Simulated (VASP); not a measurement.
# ZnGe4 (P4/mmm) in VASP: single point with PBE

Aim: the single point of ZnGe4 with PBE.

All numbers are computed with VASP 6.6.1; they aren't measurements. Logs are shortened: lines on timing, memory, paths and dates and some standing lists are left out, and cuts for length are marked.

## (1) The cell of the first run

Symmetry: P4/mmm, No. 123, tetragonal system. The conventional cell has a = 6.237 Å, b = 6.237 Å, c = 3.987 Å, α = 90.00°, β = 90.00°, γ = 90.00°. Zn (site symmetry 4/mmm) has 8 Ge at 2.71 Å within 3.6 Å. Ge (site symmetry m2m) has 3 Ge at 2.58 to 2.59 Å and 2 Zn at 2.71 Å within 3.4 Å.

The cell was generated, and may not be a known phase.

## (2) Single point, PBE

Contents of INCAR:

```
ALGO     = Normal         # electronic algorithm
EDIFF    = 1E-6           # SCF threshold, eV
ENCUT    = 500            # plane-wave cutoff, eV
GGA      = PE             # functional
GGA_COMPAT= False        
ISIF     = 2              # what is computed and relaxed
ISMEAR   = 0              # smearing method
LASPH    = True           # aspherical terms in the spheres
LCHARG   = False          # write CHGCAR
LREAL    = False          # projectors in reciprocal space
LWAVE    = False          # write WAVECAR
NBANDS   = 42             # bands
NELM     = 120            # most SCF steps
PREC     = Accurate       # precision mode
SIGMA    = 0.2            # smearing width, eV
```

Contents of KPOINTS:

```
k-points
0
Gamma
  3 3 5
```

Contents of POSCAR:

```
ZnGe4
1.0
    6.2368077884      0.0000000000      0.0000000000
    0.0000000000      6.2368077884      0.0000000000
    0.0000000000      0.0000000000      3.9867800791
Zn Ge
1 4
Direct
    0.0000000000      0.0000000000      0.5000000000
    0.2933290570      0.0000000000      0.0000000000
    0.7066709430      0.0000000000      0.0000000000
    0.0000000000      0.2933290570      0.0000000000
    0.0000000000      0.7066709430      0.0000000000
```

Potentials or basis: VASP PAW PBE potentials, release 64 (Zn, Ge_d).

Run with:

```sh
> cat potpaw_PBE.64/Zn/POTCAR potpaw_PBE.64/Ge_d/POTCAR > POTCAR
> mpirun -np 1 vasp_std > vasp.out
```

OUTCAR:

```text
EDIFF = 1E-6
   ENCUT = 500
   GGA = PE
   ISIF = 2
   ISMEAR = 0
   LASPH = True
   LREAL = False
   NELM = 120
   PREC = Accurate

 ion  position               nearest neighbor table
   1  0.000  0.000  0.500-   2 2.71   3 2.71   4 2.71   5 2.71   2 2.71   3 2.71   4 2.71   5 2.71

   2  0.293  0.000  0.000-   3 2.58   4 2.59   5 2.59   1 2.71   1 2.71
   3  0.707  0.000  0.000-   2 2.58   4 2.59   5 2.59   1 2.71   1 2.71
   4  0.000  0.293  0.000-   5 2.58   3 2.59   2 2.59   1 2.71   1 2.71
   5  0.000  0.707  0.000-   4 2.58   3 2.59   2 2.59   1 2.71   1 2.71

  LATTYP: Found a simple tetragonal cell.
 ALAT       =     6.2368077884
 C/A-ratio  =     0.6392340785

  Lattice vectors:

 A1 = (   6.2368077884,   0.0000000000,   0.0000000000)
 A2 = (   0.0000000000,   6.2368077884,   0.0000000000)
 A3 = (   0.0000000000,   0.0000000000,   3.9867800791)

Analysis of symmetry for initial positions (statically):
=====================================================================
 Subroutine PRICEL returns:
 Original cell was already a primitive cell.

 Routine SETGRP: Setting up the symmetry group for a
 simple tetragonal supercell.

 Subroutine GETGRP returns: Found 16 space group operations
 (whereof 16 operations were pure point group operations)
 out of a pool of 16 trial point group operations.

The static configuration has the point symmetry D_4h.

Analysis of symmetry for dynamics (positions and initial velocities):
=====================================================================
 Subroutine PRICEL returns:
 Original cell was already a primitive cell.

 Routine SETGRP: Setting up the symmetry group for a
 simple tetragonal supercell.

 Subroutine GETGRP returns: Found 16 space group operations
 (whereof 16 operations were pure point group operations)
 out of a pool of 16 trial point group operations.

The dynamic configuration has the point symmetry D_4h.

 Subroutine INISYM returns: Found 16 space group operations
 (whereof 16 operations are pure point group operations),
 and found     1 'primitive' translations

----------------------------------------------------------------------------------------

                                     Primitive cell

  volume of cell :     155.0769

  direct lattice vectors                    reciprocal lattice vectors
     6.236807788  0.000000000  0.000000000     0.160338435  0.000000000  0.000000000
     0.000000000  6.236807788  0.000000000     0.000000000  0.160338435  0.000000000
     0.000000000  0.000000000  3.986780079     0.000000000  0.000000000  0.250828985

  length of vectors
     6.236807788  6.236807788  3.986780079     0.160338435  0.160338435  0.250828985

  position of ions in fractional coordinates (direct lattice)
     0.000000000  0.000000000  0.500000000
     0.293329057  0.000000000  0.000000000
     0.706670943  0.000000000  0.000000000
     0.000000000  0.293329057  0.000000000
     0.000000000  0.706670943  0.000000000

  ion indices of the primitive-cell ions
   primitive index   ion index
                 1           1
                 2           2
                 3           3
                 4           4
                 5           5

----------------------------------------------------------------------------------------

 KPOINTS: k-points

Automatic generation of k-mesh.
 Grid dimensions read from file:
 generate k-points for:    3    3    5

 Generating k-lattice:

  Cartesian coordinates                     Fractional coordinates (reciprocal lattice)
     0.053446145  0.000000000  0.000000000     0.333333333  0.000000000  0.000000000
     0.000000000  0.053446145  0.000000000     0.000000000  0.333333333  0.000000000
     0.000000000  0.000000000  0.050165797     0.000000000  0.000000000  0.200000000

  Length of vectors
     0.053446145  0.053446145  0.050165797

  Shift w.r.t. Gamma in fractional coordinates (k-lattice)
     0.000000000  0.000000000  0.000000000

 Subroutine IBZKPT returns following result:
 ===========================================

 Found      9 irreducible k-points:

 Following reciprocal coordinates:
            Coordinates               Weight
  0.000000  0.000000  0.000000      1.000000
  0.333333  0.000000  0.000000      4.000000
  0.333333  0.333333  0.000000      4.000000
  0.000000  0.000000  0.200000      2.000000
  0.333333  0.000000  0.200000      8.000000
  0.333333  0.333333  0.200000      8.000000
  0.000000  0.000000  0.400000      2.000000
  0.333333  0.000000  0.400000      8.000000
  0.333333  0.333333  0.400000      8.000000
   k-points           NKPTS =      9   k-points in BZ     NKDIM =      9   number of bands    NBANDS=     42
   number of dos      NEDOS =    301   number of ions     NIONS =      5
   total plane-waves  NPLWV =  69120
   dimension x,y,z NGX =    48 NGY =   48 NGZ =   30
   dimension x,y,z NGXF=    96 NGYF=   96 NGZF=   60
   ions per type =               1   4
   NGX,Y,Z   is equivalent  to a cutoff of  12.79, 12.79, 12.51 a.u.
   NGXF,Y,Z  is equivalent  to a cutoff of  25.59, 25.59, 25.02 a.u.
 SYSTEM =  unknown system
   PREC   = accura    normal or accurate (medium, high low for compatibility)
   ISTART =      0    job   : 0-new  1-cont  2-samecut
   ICHARG =      2    charge: 1-file 2-atom 10-const
   ISPIN  =      1    spin polarized calculation?
   LNONCOLLINEAR =      F non collinear calculations
   LSORBIT =      F    spin-orbit coupling
   LASPH  =      T    aspherical Exc in radial PAW
   ENCUT  =  500.0 eV  36.75 Ry    6.06 a.u.  11.37 11.37  7.27*2*pi/ulx,y,z
   NELM   =    120;   NELMIN=  2; NELMDL= -5     # of ELM steps
   EDIFF  = 0.1E-05   stopping-criterion for ELM
   LREAL  =      F    real-space projection
   EDIFFG = 0.1E-04   stopping-criterion for IOM
   NSW    =      0    number of steps for IOM
   IBRION =     -1    ionic relax: 0-MD 1-quasi-New 2-CG
   NFREE  =      0    steps in history (QN), initial steepest desc. (CG)
   ISIF   =      2    stress and relaxation
   ISYM   =      2    0-nonsym 1-usesym 2-fastsym
   POTIM  = 0.5000    time-step for ionic-motion
   TEBEG  =    0.0;   TEEND  =   0.0 temperature during run
   PSTRESS=    0.0 pullay stress
   NELECT =      68.0000    total number of electrons
   NUPDOWN=      -1.0000    fix difference up-down
   EMIN   =  10.00;   EMAX   =-10.00  energy-range for DOS
   EFERMI =   0.00;   METHOD = LEGACY
   ISMEAR =     0;   SIGMA  =   0.20  broadening in eV -4-tet -1-fermi 0-gaus
   EFERMI_NEDOS =   21; number of points for ismear=-14 and -15
   IALGO  =     38    algorithm
   IMIX   =      4    mixing-type and parameters
     AMIX     =   0.40;   BMIX     =  1.00
     AMIX_MAG =   1.60;   BMIX_MAG =  1.00
  volume/ion in A,a.u.               =      31.02       209.30
  Fermi-wavevector in a.u.,A,eV,Ry     =   1.243738  2.350323 21.046628  1.546883
  Thomas-Fermi vector in A             =   2.378035
   LORBIT       =      0    0 simple, 1 ext, 2 COOP (PROOUT), +10 PAW based schemes
   GGA     = PE    functional components
   LHFCALC =     F    Hartree Fock is set to
   AEXX    =    0.0000 exact exchange contribution
   IVDW    =     0    specifies the selected vdW correction
   LEPSILON=     F    determine dielectric tensor
   LRPA    =     F    only Hartree local field effects (RPA)
 non-spin polarized calculation
 Gauss-broadening in eV      SIGMA  =   0.20
  energy-cutoff  :      500.00
  volume of cell :      155.08
 maximum number of plane-waves:      3995
 NGX is ok and might be reduce to    48
   NGX = 23   NGY = 23   NGZ = 15

 number of electron      68.0000042 magnetization

 Free energy of the ion-electron system (eV)
  ---------------------------------------------------
  ext. energy  EPLUGINS =         0.00000000
  ---------------------------------------------------
  free energy    TOTEN  =       -16.83682210 eV

  energy without entropy =      -16.77857235  energy(sigma->0) =      -16.80769722

 E-fermi :   1.7174     XC(G=0):  -7.9999

 val. band max:        1.6871450313   @ k =   0.0000   0.0000   0.4000
 cond. band min:       1.8635614780   @ k =   0.3333   0.0000   0.4000
 fundamental gap:      0.1764164466
 Fermi energy:         1.7173908166

 k-point     1 :       0.0000    0.0000    0.0000
  band No.  band energies     occupation
      1     -22.9320      2.00000
      2     -22.8790      2.00000
      3     -22.8637      2.00000
      4     -22.8637      2.00000
      5     -22.8452      2.00000
      6     -22.8293      2.00000
[... 34 lines left out ...]
     41       6.1893      0.00000
     42       6.2005      0.00000

 k-point     2 :       0.3333    0.0000    0.0000
  band No.  band energies     occupation
      1     -22.9122      2.00000
      2     -22.9054      2.00000
      3     -22.8764      2.00000
      4     -22.8357      2.00000
      5     -22.8352      2.00000
      6     -22.8319      2.00000
[... 34 lines left out ...]
     41       6.2302      0.00000
     42       7.0907      0.00000

 k-point     3 :       0.3333    0.3333    0.0000
  band No.  band energies     occupation
      1     -22.9261      2.00000
      2     -22.8942      2.00000
      3     -22.8729      2.00000
      4     -22.8316      2.00000
      5     -22.8287      2.00000
      6     -22.8235      2.00000
[... 34 lines left out ...]
     41       6.3641      0.00000
     42       6.3895      0.00000

 k-point     4 :       0.0000    0.0000    0.2000
  band No.  band energies     occupation
      1     -22.9315      2.00000
      2     -22.8789      2.00000
      3     -22.8634      2.00000
      4     -22.8634      2.00000
      5     -22.8467      2.00000
      6     -22.8277      2.00000
[... 34 lines left out ...]
     41       6.5795      0.00000
     42       6.5800      0.00000

 k-point     5 :       0.3333    0.0000    0.2000
  band No.  band energies     occupation
      1     -22.9117      2.00000
      2     -22.9053      2.00000
      3     -22.8759      2.00000
      4     -22.8369      2.00000
      5     -22.8346      2.00000
      6     -22.8318      2.00000
[... 34 lines left out ...]
     41       7.0076      0.00000
     42       7.5501      0.00000

 k-point     6 :       0.3333    0.3333    0.2000
  band No.  band energies     occupation
      1     -22.9260      2.00000
      2     -22.8937      2.00000
      3     -22.8723      2.00000
      4     -22.8310      2.00000
      5     -22.8295      2.00000
      6     -22.8233      2.00000
[... 34 lines left out ...]
     41       6.8684      0.00000
     42       7.3179      0.00000

 k-point     7 :       0.0000    0.0000    0.4000
  band No.  band energies     occupation
      1     -22.9307      2.00000
      2     -22.8787      2.00000
      3     -22.8628      2.00000
      4     -22.8628      2.00000
      5     -22.8490      2.00000
      6     -22.8251      2.00000
[... 34 lines left out ...]
     41       7.1333      0.00000
     42       7.1333      0.00000

 k-point     8 :       0.3333    0.0000    0.4000
  band No.  band energies     occupation
      1     -22.9110      2.00000
      2     -22.9051      2.00000
      3     -22.8752      2.00000
      4     -22.8389      2.00000
      5     -22.8337      2.00000
      6     -22.8316      2.00000
[... 34 lines left out ...]
     41       7.1999      0.00000
     42       7.6289      0.00000

 k-point     9 :       0.3333    0.3333    0.4000
  band No.  band energies     occupation
      1     -22.9258      2.00000
      2     -22.8930      2.00000
      3     -22.8714      2.00000
      4     -22.8309      2.00000
      5     -22.8301      2.00000
      6     -22.8230      2.00000
[... 34 lines left out ...]
     41       6.0528      0.00000
     42       7.2264      0.00000

------------------------ aborting loop because EDIFF is reached ----------------------------------------

  FORCE on cell =-STRESS in cart. coord.  units (eV):
  Direction    XX          YY          ZZ          XY          YZ          ZX
  --------------------------------------------------------------------------------------
  -------------------------------------------------------------------------------------
  Total        0.4890753      0.4890753     -0.3045501      0.0000000     -0.0000000     -0.0000000
  in kB        5.0528838      5.0528838     -3.1464606      0.0000000     -0.0000000     -0.0000000
  external PRESSURE =       2.3197690 kB  Pullay stress =       0.0000000 kB

 VOLUME and BASIS-vectors are now :
 -----------------------------------------------------------------------------
  energy-cutoff  :      500.00
  volume of cell :      155.08
      direct lattice vectors                 reciprocal lattice vectors
     6.236807788  0.000000000  0.000000000     0.160338435  0.000000000  0.000000000
     0.000000000  6.236807788  0.000000000     0.000000000  0.160338435  0.000000000
     0.000000000  0.000000000  3.986780079     0.000000000  0.000000000  0.250828985

 POSITION                                       TOTAL-FORCE (eV/Angst)
 -----------------------------------------------------------------------------------
      0.00000      0.00000      1.99339         0.000000      0.000000      0.000000
      1.82944      0.00000      0.00000         0.019941     -0.000000      0.000000
      4.40737      0.00000      0.00000        -0.019941      0.000000     -0.000000
      0.00000      1.82944      0.00000         0.000000      0.019941     -0.000000
      0.00000      4.40737      0.00000        -0.000000     -0.019941      0.000000
 -----------------------------------------------------------------------------------
    total drift:                                0.000000      0.000000      0.000000

  FREE ENERGIE OF THE ION-ELECTRON SYSTEM (eV)
  ---------------------------------------------------
  free  energy   TOTEN  =       -16.8368220991 eV

  energy  without entropy=      -16.7785723501  energy(sigma->0) =      -16.80769722
```

Wall time 66 s (1 thread of Intel Xeon (Emerald Rapids), shared host); peak memory 0.26 GiB.

What came out:

```yaml
Free_energy: -16.8368 eV
Pressure: 0.2 GPa
Largest_force: 0.020 eV/Å
Band_gap_on_the_k_mesh: zero (bands 34 and 35 overlap by 1.31 eV)
```

Forces in eV/Å, atoms in the order of the input:
```
Zn   0.000  0.000  0.000
Ge   0.020  0.000  0.000
Ge  -0.020  0.000  0.000
Ge   0.000  0.020  0.000
Ge   0.000 -0.020  0.000
```

Levels at points of the mesh, in eV from the Fermi level:
| k point | band 31 | band 32 | band 33 | band 34 | band 35 | band 36 | band 37 | band 38 |
| --- | --- | --- | --- | --- | --- | --- | --- | --- |
| (0.00, 0.00, 0.00) | -1.50 | -1.49 | 0.63 | 0.63 | 1.41 | 2.57 | 2.81 | 2.81 |

The gap in the log of VASP goes by the Fermi energy; the results here count the filled bands.